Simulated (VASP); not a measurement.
# V2Te6Mo (P-6m2) in VASP: single point with PBE

Aim: the single point of V2Te6Mo with PBE.

Everything below comes from runs of VASP 6.6.1. Logs are shortened: lines on timing, memory, paths and dates and some standing lists are left out, and cuts for length are marked.

## (1) The cell of the first run

It takes space group P-6m2 (No. 187, hexagonal). Conventional cell: a = 3.586 Å, b = 3.586 Å, c = 25.372 Å, α = 90.00°, β = 90.00°, γ = 120.00°. Within 3.6 Å of V (site symmetry 3m) lie 6 Te at 2.72 Å and 6 V at 3.59 Å. Within 3.6 Å of Te (site symmetry 3m) lie 3 V at 2.72 Å and 7 Te at 3.51 to 3.59 Å. Within 3.6 Å of Te (site symmetry 3m) lie 3 Mo at 2.74 Å and 7 Te at 3.59 Å. Te (site symmetry 3m) has 3 V at 2.72 Å and 7 Te at 3.51 to 3.59 Å within 3.6 Å. Within 3.6 Å of Mo (site symmetry -6m2) lie 6 Te at 2.74 Å and 6 Mo at 3.59 Å.

## (2) Single point, PBE, collinear spin, antiferromagnetic start

Input file INCAR:

```
  PREC = Accurate
  ENCUT = 520
  EDIFF = 1E-6
  ISMEAR = 0
  SIGMA = 0.1
  LREAL = False
  LASPH = True
  NELM = 150
  ALGO = Normal
  ISIF = 2
  LWAVE = False
  LCHARG = False
  ISPIN = 2
  MAGMOM = 1.11 -1.11 0 0 0 0 0 0 0
  LORBIT = 11
  LMAXMIX = 4
  GGA = PE
  NBANDS = 52
```

Input file KPOINTS:

```
Automatic mesh
0
Gamma
  6 6 1
```

Input file POSCAR:

```
V2Te6Mo
1.0
    3.5863648000      0.0000000000      0.0000000000
   -1.7931824000      3.1058830000      0.0000000000
    0.0000000000      0.0000000000     25.3717508000
V Te Mo
2 6 1
Direct
    0.0000000000      0.0000000000      0.1657560000
    0.0000000000      0.0000000000      0.8342420000
    0.3333333000      0.6666667000      0.0965400000
    0.3333333000      0.6666667000      0.4292110000
    0.3333333000      0.6666667000      0.7650230000
    0.3333333000      0.6666667000      0.9034590000
    0.3333333000      0.6666667000      0.2349760000
    0.3333333000      0.6666667000      0.5707910000
    0.0000000000      0.0000000000      0.5000010000
```

Potentials or basis: VASP PAW PBE potentials, release 64 (V_sv, Te, Mo_sv).

Command:

```console
cat potpaw_PBE.64/V_sv/POTCAR potpaw_PBE.64/Te/POTCAR potpaw_PBE.64/Mo_sv/POTCAR > POTCAR
mpirun -np 1 vasp_std > vasp.out
```

OUTCAR:

```text
PREC = Accurate
   ENCUT = 520
   EDIFF = 1E-6
   ISMEAR = 0
   LREAL = False
   LASPH = True
   NELM = 150
   ISIF = 2
   ISPIN = 2
   LORBIT = 11
   GGA = PE

 ion  position               nearest neighbor table
   1  0.000  0.000  0.166-   3 2.72   3 2.72   3 2.72   7 2.72   7 2.72   7 2.72
   2  0.000  0.000  0.834-   6 2.72   6 2.72   6 2.72   5 2.72   5 2.72   5 2.72
   3  0.333  0.667  0.097-   1 2.72   1 2.72   1 2.72   7 3.51
   4  0.333  0.667  0.429-   9 2.74   9 2.74   9 2.74   8 3.59
   5  0.333  0.667  0.765-   2 2.72   2 2.72   2 2.72   6 3.51
   6  0.333  0.667  0.903-   2 2.72   2 2.72   2 2.72   5 3.51
   7  0.333  0.667  0.235-   1 2.72   1 2.72   1 2.72   3 3.51
   8  0.333  0.667  0.571-   9 2.74   9 2.74   9 2.74   4 3.59
   9  0.000  0.000  0.500-   4 2.74   8 2.74   4 2.74   8 2.74   4 2.74   8 2.74

  LATTYP: Found a hexagonal cell.
 ALAT       =     3.5863648000
 C/A-ratio  =     7.0745036311

  Lattice vectors:

 A1 = (   3.5863648000,   0.0000000000,   0.0000000000)
 A2 = (  -1.7931824000,   3.1058830000,   0.0000000000)
 A3 = (   0.0000000000,   0.0000000000,  25.3717508000)

Analysis of symmetry for initial positions (statically):
=====================================================================
 Subroutine PRICEL returns:
 Original cell was already a primitive cell.

 Routine SETGRP: Setting up the symmetry group for a
 hexagonal supercell.

 Subroutine GETGRP returns: Found 12 space group operations
 (whereof 12 operations were pure point group operations)
 out of a pool of 24 trial point group operations.

The static configuration has the point symmetry D_3h.

Analysis of symmetry for dynamics (positions and initial velocities):
=====================================================================
 Subroutine PRICEL returns:
 Original cell was already a primitive cell.

 Routine SETGRP: Setting up the symmetry group for a
 hexagonal supercell.

 Subroutine GETGRP returns: Found 12 space group operations
 (whereof 12 operations were pure point group operations)
 out of a pool of 24 trial point group operations.

The dynamic configuration has the point symmetry D_3h.

Analysis of structural, dynamic, and magnetic symmetry:
=====================================================================
 Subroutine PRICEL returns:
 Original cell was already a primitive cell.

 Routine SETGRP: Setting up the symmetry group for a
 hexagonal supercell.

[... 145 lines left out ...]
  free energy    TOTEN  =       -50.40063438 eV

  energy without entropy =      -50.39615342  energy(sigma->0) =      -50.39839390

 E-fermi :   4.9588     XC(G=0):  -8.7658

 val. band max:        4.8519009105   @ k =   0.3333   0.3333   0.0000
 cond. band min:       5.0553567743   @ k =   0.5000   0.0000   0.0000
 fundamental gap:      0.2034558638
 Fermi energy:         4.9587626307

 spin component 1

 k-point     1 :       0.0000    0.0000    0.0000
  band No.  band energies     occupation
      1     -59.7240      1.00000
      2     -58.7129      1.00000
      3     -55.8491      1.00000
      4     -33.6106      1.00000
      5     -33.6106      1.00000
      6     -33.4873      1.00000
[... 360 lines left out ...]
     49       7.8923      0.00000
     50       8.2562      0.00000
 Fermi energy:         4.9587626307

 spin component 2

 k-point     1 :       0.0000    0.0000    0.0000
  band No.  band energies     occupation
      1     -59.7297      1.00000
      2     -58.7073      1.00000
      3     -55.8491      1.00000
      4     -33.6163      1.00000
      5     -33.6163      1.00000
      6     -33.4930      1.00000
[... 360 lines left out ...]
     49       7.8871      0.00000
     50       8.2615      0.00000
 [bands above 50 left out]

------------------------ aborting loop because EDIFF is reached ----------------------------------------

  FORCE on cell =-STRESS in cart. coord.  units (eV):
  Direction    XX          YY          ZZ          XY          YZ          ZX
  --------------------------------------------------------------------------------------
  -------------------------------------------------------------------------------------
  Total        0.1892913      0.1892913      0.1163659      0.0000000     -0.0000000      0.0000000
  in kB        1.0731272      1.0731272      0.6596996      0.0000000     -0.0000000      0.0000000
  external PRESSURE =       0.9353180 kB  Pullay stress =       0.0000000 kB

 VOLUME and BASIS-vectors are now :
 -----------------------------------------------------------------------------
  energy-cutoff  :      520.00
  volume of cell :      282.61
      direct lattice vectors                 reciprocal lattice vectors
     3.586364800  0.000000000  0.000000000     0.278833877  0.160984815  0.000000000
    -1.793182400  3.105883000  0.000000000     0.000000000  0.321969630  0.000000000
     0.000000000  0.000000000 25.371750800     0.000000000  0.000000000  0.039413914

 POSITION                                       TOTAL-FORCE (eV/Angst)
 -----------------------------------------------------------------------------------
      0.00000      0.00000      4.20552        -0.000000      0.000000     -0.001611
      0.00000      0.00000     21.16618        -0.000000      0.000000      0.001611
     -0.00000      2.07059      2.44939        -0.000000      0.000000     -0.002146
     -0.00000      2.07059     10.88983         0.000000      0.000000     -0.032214
     -0.00000      2.07059     19.40997         0.000000      0.000000     -0.001702
     -0.00000      2.07059     22.92234        -0.000000      0.000000      0.002146
     -0.00000      2.07059      5.96175        -0.000000      0.000000      0.001702
     -0.00000      2.07059     14.48197        -0.000000      0.000000      0.032214
      0.00000      0.00000     12.68590         0.000000      0.000000     -0.000000
 -----------------------------------------------------------------------------------
    total drift:                                0.000284     -0.000165      0.050248

  FREE ENERGIE OF THE ION-ELECTRON SYSTEM (eV)
  ---------------------------------------------------
  free  energy   TOTEN  =       -50.4006343758 eV

  energy  without entropy=      -50.3961534241  energy(sigma->0) =      -50.39839390

 total charge

# of ion       s       p       d       tot
------------------------------------------
    1        2.214   6.162   3.053  11.428
    2        2.214   6.162   3.053  11.428
    3        1.387   1.981   0.045   3.412
    4        1.384   1.970   0.057   3.410
    5        1.387   1.982   0.045   3.413
    6        1.387   1.981   0.045   3.412
    7        1.387   1.982   0.045   3.413
    8        1.384   1.970   0.057   3.410
    9        2.249   6.138   3.946  12.333
--------------------------------------------------
tot         14.992  30.325  10.344  55.660

 magnetization (x)

# of ion       s       p       d       tot
------------------------------------------
    1        0.013   0.009   1.009   1.031
    2       -0.013  -0.009  -1.009  -1.031
    3       -0.002  -0.080   0.004  -0.078
    4        0.000   0.000  -0.000   0.000
    5        0.002   0.080  -0.004   0.078
    6        0.002   0.080  -0.004   0.078
    7       -0.002  -0.080   0.004  -0.078
    8       -0.000  -0.000   0.000  -0.000
    9        0.000   0.000   0.000   0.000
--------------------------------------------------
tot          0.000   0.000   0.000   0.000
```

It used 640 s of CPU time on 1 thread of Intel(R) Xeon(R) Processor (Emerald Rapids), with other jobs on the host.

What came out:

* Free energy: -50.4006 eV
* Pressure: 0.1 GPa
* Largest force: 0.032 eV/Å
* Band gap on the k mesh: 0.20 eV (least direct gap 0.49 eV)
* Net moment: 0.00 μB per cell
* Site moments: V +1.03, -1.03; Te -0.08, +0.00, +0.08, -0.00 (each value once); Mo +0.00 μB
* Valence electrons inside the program's atomic spheres: V 11.43; Te 3.41; Mo 12.33

Forces in eV/Å, atoms in the order of the input:
```
V    0.000  0.000 -0.002
V    0.000  0.000  0.002
Te   0.000  0.000 -0.002
Te   0.000  0.000 -0.032
Te   0.000  0.000 -0.002
Te   0.000  0.000  0.002
Te   0.000  0.000  0.002
Te   0.000  0.000  0.032
Mo   0.000  0.000  0.000
```

Levels at points of the mesh, in eV from the valence-band top:
Spin up:
```csv
k point,band 34,band 35,band 36,band 37,band 38,band 39,band 40,band 41,band 42,band 43
"(0.00, 0.00, 0.00)",-0.45,-0.36,-0.17,-0.03,-0.03,0.87,2.94,2.94,2.96,2.96
"(0.50, 0.00, 0.00)",-0.69,-0.63,-0.38,-0.37,-0.30,0.20,0.77,0.90,1.34,1.68
```
Spin down:
```
           k point  band 35  band 36  band 37  band 38  band 39  band 40  band 41  band 42
(0.00, 0.00, 0.00)    -0.36    -0.17    -0.02    -0.02     0.87     2.93     2.93     2.95
(0.50, 0.00, 0.00)    -0.64    -0.38    -0.38    -0.30     0.21     0.77     0.90     1.34
```

Caveat: the antiferromagnetic order is the one typed at the start, and another may lie lower; spin-orbit coupling is left out, which moves the levels of the heavy elements; this functional lacks dispersion, which binds layers or chains, so the pressure and a relaxed spacing across them are unreliable. A k mesh can miss the band edges.
